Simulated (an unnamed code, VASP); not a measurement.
MgO in VASP and in the unnamed code

```
Mg O
1.0
     5.52307    0.00000    0.00000
     0.00000    5.52307    0.00000
     0.00000    0.00000    5.52307
Mg O
6 6
Direct
  0.25000 0.99218 0.50000
  0.00000 0.50782 0.25000
  0.50000 0.75000 0.00000
  0.75000 0.99218 0.50000
  0.00000 0.50782 0.75000
  0.50000 0.25000 0.00000
  0.25000 0.50609 0.00000
  0.50000 0.99391 0.25000
  0.00000 0.75000 0.50000
  0.75000 0.50609 0.00000
  0.50000 0.99391 0.75000
  0.00000 0.25000 0.50000
```

Change from the starting cell: mode 14 frozen in at -0.043 Å and mode 24 at +0.000 Å (largest displacements).

Alike in both runs: task single point; functional LDA; k mesh 4 × 4 × 4; occupations gaussian, width 0.05 eV; no spin polarisation.

|  | VASP | unnamed code |
| --- | --- | --- |
| version | VASP 6.6.1 | unnamed code |
| potentials or method | VASP PAW LDA potentials, release 64 (Mg, O), cutoff 520 eV | scalar-relativistic, plane waves, PAW |
| valence electrons in the cell | 48 | 96 |

```tsv
	VASP	unnamed code	unnamed code less VASP
gap on the k mesh at the Fermi level (eV)	2.85	2.86	+0.009
least direct gap on the mesh (eV)	2.85	2.86	+0.009
pressure (GPa)	-0.6	0.1	+0.72
rms of the force components (eV/Å)	0.206	0.201	-0.0050
```

LDA's correlation is that of Perdew and Zunger in VASP and of Perdew and Wang (1992) in the unnamed code. Atom by atom the forces differ by 0.005 eV/Å (rms over components). VASP's potentials hold 48 valence electrons a cell and the unnamed code's 96, so a difference there can come from the potentials and not from the codes.

Run times:

|  | VASP | unnamed code |
| --- | --- | --- |
| wall time | not given | 5.8 s |
| run on | 1 core | 4 threads |
| processor | Intel Xeon 6975P-C | Arm Neoverse V1 |
| launch command | `mpirun -np 1 vasp_std > vasp.out` | `dft run input.yaml --threads 4 --pin off --max-ram 8192MiB --backend cpu --events-out ev --progress --plain --runs-dir out` |

Each time is that of a single run on a shared host, so it is rough. A run may also have computed things that aren't shown. The unnamed code was a development build. These times show the scale of the cost.
